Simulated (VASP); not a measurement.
# InGa3As4 (I-42m) in VASP: a series of runs, part 2 of 2

VASP 6.6.1. Earlier steps stand in the parts before.

### Step 4. Single point, PBE

Input file INCAR:

```
SYSTEM = InGa3As4
  PREC = Accurate
  ENCUT = 600
  EDIFF = 1E-6
  ISMEAR = -1
  SIGMA = 0.02
  LREAL = .FALSE.
  LASPH = .TRUE.
  NELM = 120
  ALGO = Normal
  ISIF = 2
  LWAVE = .FALSE.
  LCHARG = .TRUE.
  GGA = PE
  LELF = .TRUE.
  LVHAR = .TRUE.
  NBANDS = 66
  GGA_COMPAT = .FALSE.
```

Input file KPOINTS:

```
regular mesh
0
G
  6 6 6
  0 0 0
```

Input file POSCAR:

```
InGa3As4
1.0
   -2.8900440255      2.8900440255      5.7688141672
    2.8900440255     -2.8900440255      5.7688141672
    2.8900440255      2.8900440255     -5.7688141672
Ga As In
3 4 1
Direct
    0.7500000000      0.2500000000      0.5000000000
    0.5000000000      0.5000000000      0.0000000000
    0.2500000000      0.7500000000      0.5000000000
    0.1327533333      0.6075492582      0.0000000000
    0.8672466667      0.8672466667      0.4747959249
    0.6075492582      0.1327533333      0.0000000000
    0.3924507418      0.3924507418      0.5252040751
    0.0000000000      0.0000000000      0.0000000000
```

Potentials or basis: VASP PAW PBE potentials, release 64 (Ga_d, As_d, In_d).

Started as:

```bash
> cat potpaw_PBE.64/Ga_d/POTCAR potpaw_PBE.64/As_d/POTCAR potpaw_PBE.64/In_d/POTCAR > POTCAR
> mpirun -np 1 vasp_std > vasp.out
```

OUTCAR:

```text
SYSTEM = InGa3As4
   PREC = Accurate
   ENCUT = 600
   EDIFF = 1E-6
   ISMEAR = -1
   LREAL = .FALSE.
   LASPH = .TRUE.
   NELM = 120
   ISIF = 2
   GGA = PE

 ion  position               nearest neighbor table
   1  0.750  0.250  0.500-   4 2.47   5 2.47   7 2.47   6 2.47
   2  0.500  0.500  0.000-   5 2.45   7 2.45   6 2.45   4 2.45
   3  0.250  0.750  0.500-   5 2.47   6 2.47   7 2.47   4 2.47
   4  0.133  0.608  0.000-   2 2.45   3 2.47   1 2.47   8 2.62
   5  0.867  0.867  0.475-   2 2.45   1 2.47   3 2.47   8 2.62
   6  0.608  0.133  0.000-   2 2.45   1 2.47   3 2.47   8 2.62
   7  0.392  0.392  0.525-   2 2.45   1 2.47   3 2.47   8 2.62
   8  0.000  0.000  0.000-   7 2.62   4 2.62   6 2.62   5 2.62

  LATTYP: Found a body centered tetragonal cell.
 ALAT       =     5.7800880510
 C/A-ratio  =     1.9960990616

  Lattice vectors:

 A1 = (  -2.8900440255,   2.8900440255,   5.7688141672)
 A2 = (   2.8900440255,  -2.8900440255,   5.7688141672)
 A3 = (   2.8900440255,   2.8900440255,  -5.7688141672)

Analysis of symmetry for initial positions (statically):
=====================================================================
 Subroutine PRICEL returns:
 Original cell was already a primitive cell.

 Routine SETGRP: Setting up the symmetry group for a
 body centered tetragonal supercell.

 Subroutine GETGRP returns: Found  8 space group operations
 (whereof  8 operations were pure point group operations)
 out of a pool of 16 trial point group operations.

The static configuration has the point symmetry D_2d.

Analysis of symmetry for dynamics (positions and initial velocities):
=====================================================================
 Subroutine PRICEL returns:
 Original cell was already a primitive cell.

 Routine SETGRP: Setting up the symmetry group for a
 body centered tetragonal supercell.

 Subroutine GETGRP returns: Found  8 space group operations
 (whereof  8 operations were pure point group operations)
 out of a pool of 16 trial point group operations.

The dynamic configuration has the point symmetry D_2d.

 Subroutine INISYM returns: Found  8 space group operations
 (whereof  8 operations are pure point group operations),
 and found     1 'primitive' translations

----------------------------------------------------------------------------------------

                                     Primitive cell

  volume of cell :     192.7327

  direct lattice vectors                    reciprocal lattice vectors
    -2.890044025  2.890044025  5.768814167     0.000000000  0.173007745  0.086672925
     2.890044025 -2.890044025  5.768814167     0.173007745  0.000000000  0.086672925
     2.890044025  2.890044025 -5.768814167     0.173007745  0.173007745  0.000000000

  length of vectors
     7.069931105  7.069931105  7.069931105     0.193504201  0.193504201  0.244669899

  position of ions in fractional coordinates (direct lattice)
     0.750000000  0.250000000  0.500000000
     0.500000000  0.500000000  0.000000000
     0.250000000  0.750000000  0.500000000
     0.132753333  0.607549258  0.000000000
     0.867246667  0.867246667  0.474795925
     0.607549258  0.132753333  0.000000000
     0.392450742  0.392450742  0.525204075
[... 43 lines left out ...]
  0.333333  0.000000 -0.000000      8.000000
  0.500000 -0.000000  0.000000      4.000000
  0.166667  0.166667  0.000000      8.000000
  0.333333  0.166667 -0.000000     16.000000
[... 16 lines left out ...]
 -0.333333 -0.333333  0.166667      8.000000
 -0.166667 -0.333333  0.166667      8.000000
 [... further k-points ...]
   k-points           NKPTS =     30   k-points in BZ     NKDIM =     30   number of bands    NBANDS=     66
   number of dos      NEDOS =    301   number of ions     NIONS =      8
   total plane-waves  NPLWV = 175616
   dimension x,y,z NGX =    56 NGY =   56 NGZ =   56
   dimension x,y,z NGXF=   112 NGYF=  112 NGZF=  112
   ions per type =               3   4   1
   NGX,Y,Z   is equivalent  to a cutoff of  13.17, 13.17, 13.17 a.u.
   NGXF,Y,Z  is equivalent  to a cutoff of  26.34, 26.34, 26.34 a.u.
 SYSTEM =  InGa3As4
   PREC   = accura    normal or accurate (medium, high low for compatibility)
   ISTART =      0    job   : 0-new  1-cont  2-samecut
   ICHARG =      2    charge: 1-file 2-atom 10-const
   ISPIN  =      1    spin polarized calculation?
   LNONCOLLINEAR =      F non collinear calculations
   LSORBIT =      F    spin-orbit coupling
   LASPH  =      T    aspherical Exc in radial PAW
   ENCUT  =  600.0 eV  44.10 Ry    6.64 a.u.  14.12 14.12 14.12*2*pi/ulx,y,z
   NELM   =    120;   NELMIN=  2; NELMDL= -5     # of ELM steps
   EDIFF  = 0.1E-05   stopping-criterion for ELM
   LREAL  =      F    real-space projection
   EDIFFG = 0.1E-04   stopping-criterion for IOM
   NSW    =      0    number of steps for IOM
   IBRION =     -1    ionic relax: 0-MD 1-quasi-New 2-CG
   NFREE  =      0    steps in history (QN), initial steepest desc. (CG)
   ISIF   =      2    stress and relaxation
   ISYM   =      2    0-nonsym 1-usesym 2-fastsym
   POTIM  = 0.5000    time-step for ionic-motion
   TEBEG  =    0.0;   TEEND  =   0.0 temperature during run
   PSTRESS=    0.0 pullay stress
   NELECT =     112.0000    total number of electrons
   NUPDOWN=      -1.0000    fix difference up-down
   EMIN   =  10.00;   EMAX   =-10.00  energy-range for DOS
   EFERMI =   0.00;   METHOD = LEGACY
   ISMEAR =    -1;   SIGMA  =   0.02  broadening in eV -4-tet -1-fermi 0-gaus
   EFERMI_NEDOS =   21; number of points for ismear=-14 and -15
   IALGO  =     38    algorithm
   IMIX   =      4    mixing-type and parameters
     AMIX     =   0.40;   BMIX     =  1.00
     AMIX_MAG =   1.60;   BMIX_MAG =  1.00
  volume/ion in A,a.u.               =      24.09       162.58
  Fermi-wavevector in a.u.,A,eV,Ry     =   1.366142  2.581633 25.393133  1.866343
  Thomas-Fermi vector in A             =   2.492308
   LORBIT       =      0    0 simple, 1 ext, 2 COOP (PROOUT), +10 PAW based schemes
   GGA     = PE    functional components
   LHFCALC =     F    Hartree Fock is set to
   AEXX    =    0.0000 exact exchange contribution
   IVDW    =     0    specifies the selected vdW correction
   LEPSILON=     F    determine dielectric tensor
   LRPA    =     F    only Hartree local field effects (RPA)
 non-spin polarized calculation
  energy-cutoff  :      600.00
  volume of cell :      192.73
 maximum number of plane-waves:      6463
   NGX = 29   NGY = 29   NGZ = 29

 number of electron     112.0000017 magnetization

 Free energy of the ion-electron system (eV)
  ---------------------------------------------------
  ext. energy  EPLUGINS =         0.00000000
  ---------------------------------------------------
  free energy    TOTEN  =       -32.44526349 eV

  energy without entropy =      -32.44521891  energy(sigma->0) =      -32.44524120

 E-fermi :   3.3477     XC(G=0):  -9.7182

 val. band max:        3.2576206452   @ k =   0.0000   0.0000   0.0000
 cond. band min:       3.4225283230   @ k =   0.0000   0.0000   0.0000
 fundamental gap:      0.1649076778
 Fermi energy:         3.3476521145

 k-point     1 :       0.0000    0.0000    0.0000
  band No.  band energies     occupation
      1     -31.8280      2.00000
      2     -31.8275      2.00000
      3     -31.8274      2.00000
      4     -31.8274      2.00000
      5     -31.8273      2.00000
      6     -31.8269      2.00000
[... 1645 lines left out ...]
     65       7.6640      0.00000
     66       8.2624      0.00000

 [... further k-points ...]

------------------------ aborting loop because EDIFF is reached ----------------------------------------

  FORCE on cell =-STRESS in cart. coord.  units (eV):
  Direction    XX          YY          ZZ          XY          YZ          ZX
  --------------------------------------------------------------------------------------
  -------------------------------------------------------------------------------------
  Total        3.0877607      3.0877607      3.0871489      0.0000000     -0.0000000      0.0000000
  in kB       25.6683978     25.6683978     25.6633122      0.0000000     -0.0000000      0.0000000
  external PRESSURE =      25.6667026 kB  Pullay stress =       0.0000000 kB

 VOLUME and BASIS-vectors are now :
 -----------------------------------------------------------------------------
  energy-cutoff  :      600.00
  volume of cell :      192.73
      direct lattice vectors                 reciprocal lattice vectors
    -2.890044025  2.890044025  5.768814167     0.000000000  0.173007745  0.086672925
     2.890044025 -2.890044025  5.768814167     0.173007745  0.000000000  0.086672925
     2.890044025  2.890044025 -5.768814167     0.173007745  0.173007745  0.000000000

 POSITION                                       TOTAL-FORCE (eV/Angst)
 -----------------------------------------------------------------------------------
      0.00000      2.89004      2.88441         0.000000     -0.000000      0.000000
      0.00000      0.00000      5.76881         0.000000     -0.000000      0.000000
      2.89004      0.00000      2.88441        -0.000000     -0.000000      0.000000
      1.37218     -1.37218      4.27067         0.007169     -0.007169     -0.003834
      1.37218      1.37218      7.26696         0.007169      0.007169      0.003834
     -1.37218      1.37218      4.27067        -0.007169      0.007169     -0.003834
      1.51786      1.51786      1.49815        -0.007169     -0.007169      0.003834
      0.00000      0.00000      0.00000        -0.000000      0.000000      0.000000
 -----------------------------------------------------------------------------------
    total drift:                               -0.000003     -0.000003     -0.000003

  FREE ENERGIE OF THE ION-ELECTRON SYSTEM (eV)
  ---------------------------------------------------
  free  energy   TOTEN  =       -32.4452634925 eV

  energy  without entropy=      -32.4452189149  energy(sigma->0) =      -32.44524120
```

It took 5.9 min on 1 thread of AMD EPYC 9R45 (Zen 5), shared host; peak memory 0.66 GiB.

What came out:

```
Free energy            : -32.4453 eV
Pressure               : 2.6 GPa
Largest force          : 0.011 eV/Å
Band gap on the k mesh : 0.16 eV
```

Forces in eV/Å, atoms in the order of the input:
```
Ga   0.000  0.000  0.000
Ga   0.000  0.000  0.000
Ga   0.000  0.000  0.000
As   0.007 -0.007 -0.004
As   0.007  0.007  0.004
As  -0.007  0.007 -0.004
As  -0.007 -0.007  0.004
In   0.000  0.000  0.000
```

Levels at points of the mesh, in eV from the valence-band top:
| k point | band 52 | band 53 | band 54 | band 55 | band 56 | band 57 | band 58 | band 59 | band 60 | band 61 |
| --- | --- | --- | --- | --- | --- | --- | --- | --- | --- | --- |
| (0.00, 0.00, 0.00) | -2.50 | -2.50 | -0.05 | 0.00 | 0.00 | 0.16 | 1.52 | 1.74 | 3.75 | 3.75 |
| (0.50, 0.00, 0.00) | -2.33 | -2.26 | -1.91 | -1.23 | -1.18 | 2.75 | 3.13 | 3.19 | 3.20 | 3.40 |
| (0.50, 0.50, 0.00) | -1.24 | -1.18 | -1.08 | -0.90 | -0.89 | 0.79 | 1.08 | 2.37 | 2.93 | 4.48 |
| (0.50, 0.50, 0.50) | -2.41 | -1.79 | -1.79 | -1.37 | -1.37 | 1.53 | 1.53 | 1.66 | 1.87 | 2.00 |

Caveat: spin-orbit coupling is left out, which moves the levels of the heavy elements.

### Step 5. Overview

| level | potentials or basis | cutoff (eV) | smearing | gap on the mesh (eV) | pressure (GPa) |
| --- | --- | --- | --- | --- | --- |
| r2SCAN | VASP PAW PBE potentials, release 64 (Ga_d, As, In_d) | 520 | fermi-dirac 0.02 eV | 0.62 | 0.1 |
| r2SCAN | VASP PAW PBE potentials, release 64 (Ga_d, As, In_d) | 520 | gaussian 0.01 eV | 0.62 | 0.1 |
| PBE | VASP PAW PBE potentials, release 64 (Ga_d, As_d, In_d) | 600 | fermi-dirac 0.02 eV | 0.16 | 2.6 |

Alike in all rows: task single point; no spin polarisation; cell as given; k mesh 6 × 6 × 6.

Caveats: spin-orbit coupling is left out, which moves the levels of the heavy elements; the PAW data sets were made with another functional, which shifts forces and pressure a little (at least some runs).

Absolute energies hang on the potentials; compare differences alone.
